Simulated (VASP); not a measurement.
# AlH7 (P-62m) in VASP: notebook

The runs below take AlH7 through single point, relaxation of cell and atoms, with PBE.

Everything below comes from runs of VASP 6.6.1. Logs are shortened: lines on timing, memory, paths and dates and some standing lists are left out, and cuts for length are marked.

**1. The cell of the first run**

The structure is hexagonal, space group P-62m (No. 189). Conventional cell: a = 5.380 Å, b = 5.380 Å, c = 5.364 Å, α = 90.00°, β = 90.00°, γ = 120.00°. Al (site symmetry -62m) has 3 H at 1.59 Å within 2.1 Å. H (site symmetry 3) has 1 H at 0.75 Å within 1.0 Å. Within 2.1 Å of H (site symmetry m2m) lie 1 Al at 1.59 Å.

**2. Single point, PBE**

File INCAR:

```
SYSTEM = AlH7
ALGO = Normal
EDIFF = 1E-7
ENCUT = 520
GGA = PE
ISIF = 2
ISMEAR = 0
LASPH = .TRUE.
LCHARG = .TRUE.
LELF = .TRUE.
LREAL = .FALSE.
LVHAR = .TRUE.
LWAVE = .FALSE.
NBANDS = 15
NELM = 80
PREC = Accurate
SIGMA = 0.2
```

File KPOINTS:

```
k-points
0
G
  4 4 4
  0 0 0
```

File POSCAR:

```
AlH7
1.0
    5.3804993434      0.0000000000      0.0000000000
   -2.6902496717      4.6596491164      0.0000000000
    0.0000000000      0.0000000000      5.3642753294
Al H
1 7
Direct
    0.0000000000      0.0000000000      0.0000000000
    0.3333333333      0.6666666667      0.5699720785
    0.3333333333      0.6666666667      0.4300279215
    0.6666666667      0.3333333333      0.4300279215
    0.6666666667      0.3333333333      0.5699720785
    0.2957444629      0.0000000000      0.0000000000
    0.7042555371      0.7042555371      0.0000000000
    0.0000000000      0.2957444629      0.0000000000
```

Potentials or basis: VASP PAW PBE potentials, release 64 (Al, H).

Run with:

```sh
$ cat potpaw_PBE.64/Al/POTCAR potpaw_PBE.64/H/POTCAR > POTCAR
$ mpirun -np 1 vasp_std > vasp.out
```

OUTCAR:

```text
SYSTEM = AlH7
   EDIFF = 1E-7
   ENCUT = 520
   GGA = PE
   ISIF = 2
   ISMEAR = 0
   LASPH = .TRUE.
   LREAL = .FALSE.
   NELM = 80
   PREC = Accurate

 ion  position               nearest neighbor table
   1  0.000  0.000  0.000-   7 1.59   8 1.59   6 1.59
   2  0.333  0.667  0.570-   3 0.75
   3  0.333  0.667  0.430-   2 0.75
   4  0.667  0.333  0.430-   5 0.75
   5  0.667  0.333  0.570-   4 0.75
   6  0.296  0.000  0.000-   1 1.59
   7  0.704  0.704  0.000-   1 1.59
   8  0.000  0.296  0.000-   1 1.59

  LATTYP: Found a hexagonal cell.
 ALAT       =     5.3804993434
 C/A-ratio  =     0.9969846639

  Lattice vectors:

 A1 = (   5.3804993434,   0.0000000000,   0.0000000000)
 A2 = (  -2.6902496717,   4.6596491164,   0.0000000000)
 A3 = (   0.0000000000,   0.0000000000,   5.3642753294)

Analysis of symmetry for initial positions (statically):
=====================================================================
 Subroutine PRICEL returns:
 Original cell was already a primitive cell.

 Routine SETGRP: Setting up the symmetry group for a
 hexagonal supercell.

 Subroutine GETGRP returns: Found 12 space group operations
 (whereof 12 operations were pure point group operations)
 out of a pool of 24 trial point group operations.

The static configuration has the point symmetry D_3h.

Analysis of symmetry for dynamics (positions and initial velocities):
=====================================================================
 Subroutine PRICEL returns:
 Original cell was already a primitive cell.

 Routine SETGRP: Setting up the symmetry group for a
 hexagonal supercell.

 Subroutine GETGRP returns: Found 12 space group operations
 (whereof 12 operations were pure point group operations)
 out of a pool of 24 trial point group operations.

The dynamic configuration has the point symmetry D_3h.

 Subroutine INISYM returns: Found 12 space group operations
 (whereof 12 operations are pure point group operations),
 and found     1 'primitive' translations

----------------------------------------------------------------------------------------

                                     Primitive cell

  volume of cell :     134.4890

  direct lattice vectors                    reciprocal lattice vectors
     5.380499343  0.000000000  0.000000000     0.185856356  0.107304217  0.000000000
    -2.690249672  4.659649116  0.000000000     0.000000000  0.214608434  0.000000000
     0.000000000  0.000000000  5.364275329     0.000000000  0.000000000  0.186418470

  length of vectors
     5.380499343  5.380499343  5.364275329     0.214608434  0.214608434  0.186418470

  position of ions in fractional coordinates (direct lattice)
     0.000000000  0.000000000  0.000000000
     0.333333333  0.666666667  0.569972079
     0.333333333  0.666666667  0.430027921
     0.666666667  0.333333333  0.430027921
     0.666666667  0.333333333  0.569972079
     0.295744463  0.000000000  0.000000000
     0.704255537  0.704255537  0.000000000
     0.000000000  0.295744463  0.000000000

  ion indices of the primitive-cell ions
   primitive index   ion index
                 1           1
                 2           2
                 3           3
                 4           4
                 5           5
                 6           6
                 7           7
                 8           8

----------------------------------------------------------------------------------------

 KPOINTS: k-points

Automatic generation of k-mesh.
 Grid dimensions read from file:
 generate k-points for:    4    4    4

 Generating k-lattice:

  Cartesian coordinates                     Fractional coordinates (reciprocal lattice)
     0.046464089  0.026826054  0.000000000     0.250000000  0.000000000  0.000000000
     0.000000000  0.053652109  0.000000000     0.000000000  0.250000000  0.000000000
     0.000000000  0.000000000  0.046604618     0.000000000  0.000000000  0.250000000

  Length of vectors
     0.053652109  0.053652109  0.046604618

  Shift w.r.t. Gamma in fractional coordinates (k-lattice)
     0.000000000  0.000000000  0.000000000

 Subroutine IBZKPT returns following result:
 ===========================================

 Found     12 irreducible k-points:

 Following reciprocal coordinates:
            Coordinates               Weight
  0.000000  0.000000  0.000000      1.000000
  0.250000  0.000000  0.000000      6.000000
  0.500000  0.000000  0.000000      3.000000
  0.250000  0.250000  0.000000      6.000000
  0.000000  0.000000  0.250000      2.000000
  0.250000  0.000000  0.250000     12.000000
  0.500000  0.000000  0.250000      6.000000
  0.250000  0.250000  0.250000     12.000000
  0.000000  0.000000  0.500000      1.000000
  0.250000  0.000000  0.500000      6.000000
  0.500000  0.000000  0.500000      3.000000
  0.250000  0.250000  0.500000      6.000000
   k-points           NKPTS =     12   k-points in BZ     NKDIM =     12   number of bands    NBANDS=     15
   number of dos      NEDOS =    301   number of ions     NIONS =      8
   total plane-waves  NPLWV =  64000
   dimension x,y,z NGX =    40 NGY =   40 NGZ =   40
   dimension x,y,z NGXF=    80 NGYF=   80 NGZF=   80
   ions per type =               1   7
   NGX,Y,Z   is equivalent  to a cutoff of  12.36, 12.36, 12.40 a.u.
   NGXF,Y,Z  is equivalent  to a cutoff of  24.72, 24.72, 24.79 a.u.
 SYSTEM =  AlH7
   PREC   = accura    normal or accurate (medium, high low for compatibility)
   ISTART =      0    job   : 0-new  1-cont  2-samecut
   ICHARG =      2    charge: 1-file 2-atom 10-const
   ISPIN  =      1    spin polarized calculation?
   LNONCOLLINEAR =      F non collinear calculations
   LSORBIT =      F    spin-orbit coupling
   LASPH  =      T    aspherical Exc in radial PAW
   ENCUT  =  520.0 eV  38.22 Ry    6.18 a.u.  10.00 10.00  9.97*2*pi/ulx,y,z
   NELM   =     80;   NELMIN=  2; NELMDL= -5     # of ELM steps
   EDIFF  = 0.1E-06   stopping-criterion for ELM
   LREAL  =      F    real-space projection
   EDIFFG = 0.1E-05   stopping-criterion for IOM
   NSW    =      0    number of steps for IOM
   IBRION =     -1    ionic relax: 0-MD 1-quasi-New 2-CG
   NFREE  =      0    steps in history (QN), initial steepest desc. (CG)
   ISIF   =      2    stress and relaxation
   ISYM   =      2    0-nonsym 1-usesym 2-fastsym
   POTIM  = 0.5000    time-step for ionic-motion
   TEBEG  =    0.0;   TEEND  =   0.0 temperature during run
   PSTRESS=    0.0 pullay stress
   NELECT =      10.0000    total number of electrons
   NUPDOWN=      -1.0000    fix difference up-down
   EMIN   =  10.00;   EMAX   =-10.00  energy-range for DOS
   EFERMI =   0.00;   METHOD = LEGACY
   ISMEAR =     0;   SIGMA  =   0.20  broadening in eV -4-tet -1-fermi 0-gaus
   EFERMI_NEDOS =   21; number of points for ismear=-14 and -15
   IALGO  =     38    algorithm
   IMIX   =      4    mixing-type and parameters
     AMIX     =   0.40;   BMIX     =  1.00
     AMIX_MAG =   1.60;   BMIX_MAG =  1.00
  volume/ion in A,a.u.               =      16.81       113.45
  Fermi-wavevector in a.u.,A,eV,Ry     =   0.688408  1.300902  6.447876  0.473906
  Thomas-Fermi vector in A             =   1.769200
   LORBIT       =      0    0 simple, 1 ext, 2 COOP (PROOUT), +10 PAW based schemes
   GGA     = PE    functional components
   LHFCALC =     F    Hartree Fock is set to
   AEXX    =    0.0000 exact exchange contribution
   IVDW    =     0    specifies the selected vdW correction
   LEPSILON=     F    determine dielectric tensor
   LRPA    =     F    only Hartree local field effects (RPA)
 non-spin polarized calculation
 Gauss-broadening in eV      SIGMA  =   0.20
  energy-cutoff  :      520.00
  volume of cell :      134.49
 maximum number of plane-waves:      3646
   NGX = 21   NGY = 21   NGZ = 19

 number of electron      10.0000000 magnetization

 Free energy of the ion-electron system (eV)
  ---------------------------------------------------
  ext. energy  EPLUGINS =         0.00000000
  ---------------------------------------------------
  free energy    TOTEN  =       -26.07901367 eV

  energy without entropy =      -26.07901367  energy(sigma->0) =      -26.07901367

 E-fermi :  -3.5941     XC(G=0):  -5.3789

 val. band max:       -4.4753978998   @ k =   0.0000   0.0000   0.5000
 cond. band min:      -0.5617443572   @ k =   0.2500   0.2500   0.5000
 fundamental gap:      3.9136535426
 Fermi energy:        -3.5941083620

 k-point     1 :       0.0000    0.0000    0.0000
  band No.  band energies     occupation
      1      -8.8822      2.00000
      2      -7.5641      2.00000
      3      -7.5061      2.00000
      4      -4.5023      2.00000
      5      -4.5023      2.00000
      6      -0.1134      0.00000
      7       1.8473      0.00000
      8       2.8549      0.00000
      9       2.8549      0.00000
     10       4.2645      0.00000
     11       4.4342      0.00000
     12       5.9030      0.00000
     13       6.4983      0.00000
     14       6.4983      0.00000
     15       6.8763      0.00000
[... 181 lines left out ...]
 k-point    12 :       0.2500    0.2500    0.5000
  band No.  band energies     occupation
      1      -8.1379      2.00000
      2      -7.8223      2.00000
      3      -7.7242      2.00000
      4      -5.1111      2.00000
      5      -4.8549      2.00000
      6      -0.5617      0.00000
      7       2.4618      0.00000
      8       2.4732      0.00000
      9       3.8332      0.00000
     10       3.8354      0.00000
     11       3.9448      0.00000
     12       5.7923      0.00000
     13       5.9408      0.00000
     14       6.5144      0.00000
     15       8.0815      0.00000

------------------------ aborting loop because EDIFF is reached ----------------------------------------

  FORCE on cell =-STRESS in cart. coord.  units (eV):
  Direction    XX          YY          ZZ          XY          YZ          ZX
  --------------------------------------------------------------------------------------
  -------------------------------------------------------------------------------------
  Total        0.0623263      0.0623263      0.1109308      0.0000000     -0.0000000      0.0000000
  in kB        0.7424974      0.7424974      1.3215260      0.0000000     -0.0000000      0.0000000
  external PRESSURE =       0.9355070 kB  Pullay stress =       0.0000000 kB

 VOLUME and BASIS-vectors are now :
 -----------------------------------------------------------------------------
  energy-cutoff  :      520.00
  volume of cell :      134.49
      direct lattice vectors                 reciprocal lattice vectors
     5.380499343  0.000000000  0.000000000     0.185856356  0.107304217  0.000000000
    -2.690249672  4.659649116  0.000000000     0.000000000  0.214608434  0.000000000
     0.000000000  0.000000000  5.364275329     0.000000000  0.000000000  0.186418470

 POSITION                                       TOTAL-FORCE (eV/Angst)
 -----------------------------------------------------------------------------------
      0.00000      0.00000      0.00000        -0.000000     -0.000000     -0.000000
     -0.00000      3.10643      3.05749        -0.000000     -0.000000      0.040620
     -0.00000      3.10643      2.30679        -0.000000     -0.000000     -0.040620
      2.69025      1.55322      2.30679        -0.000000     -0.000000     -0.040620
      2.69025      1.55322      3.05749        -0.000000     -0.000000      0.040620
      1.59125      0.00000      0.00000         0.012786     -0.000000     -0.000000
      1.89462      3.28158      0.00000        -0.006393     -0.011073     -0.000000
     -0.79563      1.37807      0.00000        -0.006393      0.011073     -0.000000
 -----------------------------------------------------------------------------------
    total drift:                                0.000001      0.000002     -0.000000

  FREE ENERGIE OF THE ION-ELECTRON SYSTEM (eV)
  ---------------------------------------------------
  free  energy   TOTEN  =       -26.0790136686 eV

  energy  without entropy=      -26.0790136686  energy(sigma->0) =      -26.07901367
```

It took 16 s on 1 thread of Intel Xeon 6975P-C (Granite Rapids), shared host; peak memory 0.22 GiB.

Results:

- Free energy: -26.0790 eV
- Pressure: 0.1 GPa
- Largest force: 0.041 eV/Å
- Band gap on the k mesh: 3.91 eV (least direct gap 4.15 eV)

Forces in eV/Å, atoms in the order of the input:
```
Al   0.000  0.000  0.000
H    0.000  0.000  0.041
H    0.000  0.000 -0.041
H    0.000  0.000 -0.041
H    0.000  0.000  0.041
H    0.013  0.000  0.000
H   -0.006 -0.011  0.000
H   -0.006  0.011  0.000
```

A k mesh can miss the band edges.

(Continued in part 2 of 2.)
